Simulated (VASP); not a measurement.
# ZrO2 (Fm-3m) in VASP: notebook, part 2 of 2

VASP 6.6.1. Earlier steps stand in the parts before.

**3. Single point, LDA**

File INCAR:

```
ALGO     = Normal         # electronic algorithm
EDIFF    = 1E-6           # SCF threshold, eV
ENCUT    = 600            # plane-wave cutoff, eV
GGA_COMPAT= F            
ISIF     = 2              # what is computed and relaxed
ISMEAR   = 0              # smearing method
LASPH    = T              # aspherical terms in the spheres
LCHARG   = T              # write CHGCAR
LELF     = T              # ELF
LREAL    = F              # projectors in reciprocal space
LVHAR    = T            
LWAVE    = F              # write WAVECAR
NBANDS   = 19             # bands
NELM     = 120            # most SCF steps
PREC     = Accurate       # precision mode
SIGMA    = 0.02           # smearing width, eV
```

File KPOINTS:

```
k-points
0
Gamma
  8 8 8
```

File POSCAR:

```
ZrO2
1.0
    0.0000000000      2.5132362047      2.5132362047
    2.5132362047      0.0000000000      2.5132362047
    2.5132362047      2.5132362047      0.0000000000
Zr O
1 2
Direct
    0.0000000000      0.0000000000      0.0000000000
    0.2500000000      0.2500000000      0.2500000000
    0.7500000000      0.7500000000      0.7500000000
```

Potentials or basis: VASP PAW LDA potentials, release 64 (Zr_sv, O).

Started as:

```
> cat potpaw_LDA.64/Zr_sv/POTCAR potpaw_LDA.64/O/POTCAR > POTCAR
> mpirun -np 1 vasp_std > vasp.out
```

OUTCAR:

```text
EDIFF = 1E-6
   ENCUT = 600
   ISIF = 2
   ISMEAR = 0
   LASPH = T
   LREAL = F
   NELM = 120
   PREC = Accurate

 ion  position               nearest neighbor table
   1  0.000  0.000  0.000-   3 2.18   3 2.18   3 2.18   2 2.18   3 2.18   2 2.18   2 2.18   2 2.18

   2  0.250  0.250  0.250-   1 2.18   1 2.18   1 2.18   1 2.18
   3  0.750  0.750  0.750-   1 2.18   1 2.18   1 2.18   1 2.18

  LATTYP: Found a face centered cubic cell.
 ALAT       =     5.0264724094

  Lattice vectors:

 A1 = (   0.0000000000,   2.5132362047,   2.5132362047)
 A2 = (   2.5132362047,   0.0000000000,   2.5132362047)
 A3 = (   2.5132362047,   2.5132362047,   0.0000000000)

Analysis of symmetry for initial positions (statically):
=====================================================================
 Subroutine PRICEL returns:
 Original cell was already a primitive cell.

 Routine SETGRP: Setting up the symmetry group for a
 face centered cubic supercell.

 Subroutine GETGRP returns: Found 48 space group operations
 (whereof 48 operations were pure point group operations)
 out of a pool of 48 trial point group operations.

The static configuration has the point symmetry O_h .

Analysis of symmetry for dynamics (positions and initial velocities):
=====================================================================
 Subroutine PRICEL returns:
 Original cell was already a primitive cell.

 Routine SETGRP: Setting up the symmetry group for a
 face centered cubic supercell.

 Subroutine GETGRP returns: Found 48 space group operations
 (whereof 48 operations were pure point group operations)
 out of a pool of 48 trial point group operations.

The dynamic configuration has the point symmetry O_h .

 Subroutine INISYM returns: Found 48 space group operations
 (whereof 48 operations are pure point group operations),
[... 113 lines left out ...]
   ISMEAR =     0;   SIGMA  =   0.02  broadening in eV -4-tet -1-fermi 0-gaus
   EFERMI_NEDOS =   21; number of points for ismear=-14 and -15
   IALGO  =     38    algorithm
   IMIX   =      4    mixing-type and parameters
     AMIX     =   0.40;   BMIX     =  1.00
     AMIX_MAG =   1.60;   BMIX_MAG =  1.00
  volume/ion in A,a.u.               =      10.58        71.42
  Fermi-wavevector in a.u.,A,eV,Ry     =   1.491312  2.818172 30.259526  2.224012
  Thomas-Fermi vector in A             =   2.603983
   LORBIT       =      0    0 simple, 1 ext, 2 COOP (PROOUT), +10 PAW based schemes
   GGA     = CA    functional components
   LHFCALC =     F    Hartree Fock is set to
   AEXX    =    0.0000 exact exchange contribution
   IVDW    =     0    specifies the selected vdW correction
   LEPSILON=     F    determine dielectric tensor
   LRPA    =     F    only Hartree local field effects (RPA)
 non-spin polarized calculation
 Gauss-broadening in eV      SIGMA  =   0.02
  energy-cutoff  :      600.00
  volume of cell :       31.75
 maximum number of plane-waves:      1068
   NGX = 15   NGY = 15   NGZ = 15

 number of electron      23.9999996 magnetization

 Free energy of the ion-electron system (eV)
  ---------------------------------------------------
  ext. energy  EPLUGINS =         0.00000000
  ---------------------------------------------------
  free energy    TOTEN  =       -31.37224165 eV

  energy without entropy =      -31.37224165  energy(sigma->0) =      -31.37224165

 E-fermi :   7.6305     XC(G=0): -12.4753

 val. band max:        7.3772050984   @ k =   0.5000   0.5000   0.0000
 cond. band min:      10.7074230505   @ k =   0.0000   0.0000   0.0000
 fundamental gap:      3.3302179520
 Fermi energy:         7.6304629021

 k-point     1 :       0.0000    0.0000    0.0000
  band No.  band energies     occupation
      1     -40.1865      2.00000
      2     -18.1775      2.00000
      3     -18.1775      2.00000
      4     -18.1775      2.00000
      5     -10.7304      2.00000
      6      -7.9181      2.00000
[... 505 lines left out ...]
      6      -8.5092      2.00000
[... 11 lines left out ...]
     18      18.0253      0.00000
     19      22.2988      0.00000

 [... further k-points ...]

------------------------ aborting loop because EDIFF is reached ----------------------------------------

  FORCE on cell =-STRESS in cart. coord.  units (eV):
  Direction    XX          YY          ZZ          XY          YZ          ZX
  --------------------------------------------------------------------------------------
  -------------------------------------------------------------------------------------
  Total        0.1092791      0.1092791      0.1092791      0.0000000      0.0000000     -0.0000000
  in kB        5.5146458      5.5146458      5.5146458      0.0000000      0.0000000     -0.0000000
  external PRESSURE =       5.5146458 kB  Pullay stress =       0.0000000 kB

 VOLUME and BASIS-vectors are now :
 -----------------------------------------------------------------------------
  energy-cutoff  :      600.00
  volume of cell :       31.75
      direct lattice vectors                 reciprocal lattice vectors
     0.000000000  2.513236205  2.513236205    -0.198946680  0.198946680  0.198946680
     2.513236205  0.000000000  2.513236205     0.198946680 -0.198946680  0.198946680
     2.513236205  2.513236205  0.000000000     0.198946680  0.198946680 -0.198946680

 POSITION                                       TOTAL-FORCE (eV/Angst)
 -----------------------------------------------------------------------------------
      0.00000      0.00000      0.00000        -0.000000      0.000000     -0.000000
      1.25662      1.25662      1.25662         0.000000      0.000000      0.000000
      3.76985      3.76985      3.76985        -0.000000     -0.000000     -0.000000
 -----------------------------------------------------------------------------------
    total drift:                                0.000000      0.000000      0.000000

  FREE ENERGIE OF THE ION-ELECTRON SYSTEM (eV)
  ---------------------------------------------------
  free  energy   TOTEN  =       -31.3722416469 eV

  energy  without entropy=      -31.3722416469  energy(sigma->0) =      -31.37224165
```

Wall time 48 s (1 thread of Intel Xeon 8259CL, shared host); peak memory 0.15 GiB.

Results:

| Quantity | Value |
| --- | --- |
| Free energy | -31.3722 eV |
| Pressure | 0.6 GPa |
| Band gap on the k mesh | 3.33 eV (least direct gap 3.79 eV) |

A k mesh can miss the band edges.
